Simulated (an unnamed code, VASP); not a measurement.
## CoSi2 in VASP and in the unnamed code

Contents of INCAR:

```
SYSTEM = CoSi2
  ALGO = Fast
  EDIFF = 1E-6
  ENCUT = 520
  GGA = PS
  ISIF = 2
  ISMEAR = 0
  LASPH = .True.
  LCHARG = .True.
  LELF = .True.
  LREAL = .False.
  LVHAR = .True.
  LWAVE = .False.
  NBANDS = 46
  NELM = 80
  PREC = Accurate
  SIGMA = 0.15
```

File KPOINTS:

```
k-points
0
Gamma
  12 12 5
  0 0 0
```

File POSCAR:

```
CoSi2
1.0
   -2.6562539695     -2.6562539695      0.0000000000
    2.6562539695     -2.6562539695      0.0000000000
   -0.4425319113      0.0000000000     10.6250158778
Co Si
4 8
Direct
    0.4843812500      0.5156187500      0.1875000000
   -0.0364437500      0.0364437500      0.4375000000
    0.4427312500      0.5572687500      0.6875000000
   -0.0780937500      0.0780937500      0.9375000000
    0.4947937500      0.0052062500      0.0625000000
   -0.0260312500      0.5260312500      0.3125000000
    0.4531437500      0.0468562500      0.5625000000
   -0.0676812500      0.5676812500      0.8125000000
    0.4739687500      0.0260312500      0.3125000000
   -0.0468562500      0.5468562500      0.5625000000
    0.4323187500      0.0676812500      0.8125000000
   -0.0052062500      0.5052062500      0.0625000000
```

Input for the unnamed code:

```yaml
crystal:
  lattice:
    - [-2.6562539695, -2.6562539695, 0.0]
    - [2.6562539695, -2.6562539695, 0.0]
    - [-0.4425319113, 0.0, 10.6250158778]
  atoms:
    - { symbol: Co, position: [0.48438125, 0.51561875, 0.1875] }
    - { symbol: Co, position: [-0.03644375, 0.03644375, 0.4375] }
    - { symbol: Co, position: [0.44273125, 0.55726875, 0.6875] }
    - { symbol: Co, position: [-0.07809375, 0.07809375, 0.9375] }
    - { symbol: Si, position: [0.49479375, 0.00520625, 0.0625] }
    - { symbol: Si, position: [-0.02603125, 0.52603125, 0.3125] }
    - { symbol: Si, position: [0.45314375, 0.04685625, 0.5625] }
    - { symbol: Si, position: [-0.06768125, 0.56768125, 0.8125] }
    - { symbol: Si, position: [0.47396875, 0.02603125, 0.3125] }
    - { symbol: Si, position: [-0.04685625, 0.54685625, 0.5625] }
    - { symbol: Si, position: [0.43231875, 0.06768125, 0.8125] }
    - { symbol: Si, position: [-0.00520625, 0.50520625, 0.0625] }
basis:
  ecutwfc: 420
kpoints:
  mp_grid: { grid: [12, 12, 5] }
hamiltonian:
  xc: pbesol
scf:
  occupations: { method: gaussian, width: 0.15 }
output:
  forces: true
  stress: true
  eigenvalues: true
```

Alike in both runs: task single point; functional PBEsol; k mesh 12 × 12 × 5; occupations gaussian, width 0.15 eV; no spin polarisation.

|  | VASP | unnamed code |
| --- | --- | --- |
| version | VASP 6.6.1 | unnamed code |
| potentials or method | VASP PAW PBE potentials, release 64 (Co, Si) | scalar-relativistic, plane waves, PAW |
| plane-wave cutoff (eV) | 520 | 420 |
| valence electrons in the cell | 68 | 100 |

|  | VASP | unnamed code | unnamed code less VASP |
| --- | --- | --- | --- |
| gap on the k mesh at the Fermi level (eV) | none | none | - |
| pressure (GPa) | 2.2 | 2.1 | -0.18 |
| traceless stress, the component that is largest in VASP (GPa) | 5.68 | 5.66 | -0.025 |
| rms of the force components (eV/Å) | 0.767 | 0.755 | -0.0117 |

VASP's potentials were made for PBE, not for PBEsol. Atom by atom the forces differ by 0.012 eV/Å (rms over components). A gap of «none» marks a metal or a gap that the smearing closes. VASP's potentials hold 68 valence electrons a cell and the unnamed code's 100, so a difference there can come from the potentials and not from the codes.

Cost of the runs:

|  | VASP | unnamed code |
| --- | --- | --- |
| wall time | not given | 106 s |
| run on | 1 core | 2 threads |
| processor | virtual AMD Turin | Arm Neoverse V1 |
| launch command | `mpirun -np 1 vasp_std > vasp.out` | `dft run input.yaml --threads 2 --pin off --max-ram 5120MiB --backend cpu --events-out ev --progress --plain --runs-dir out` |

Each run was timed once on a shared host, so it is rough. A run may also have computed things that aren't shown. The unnamed code was a development build.
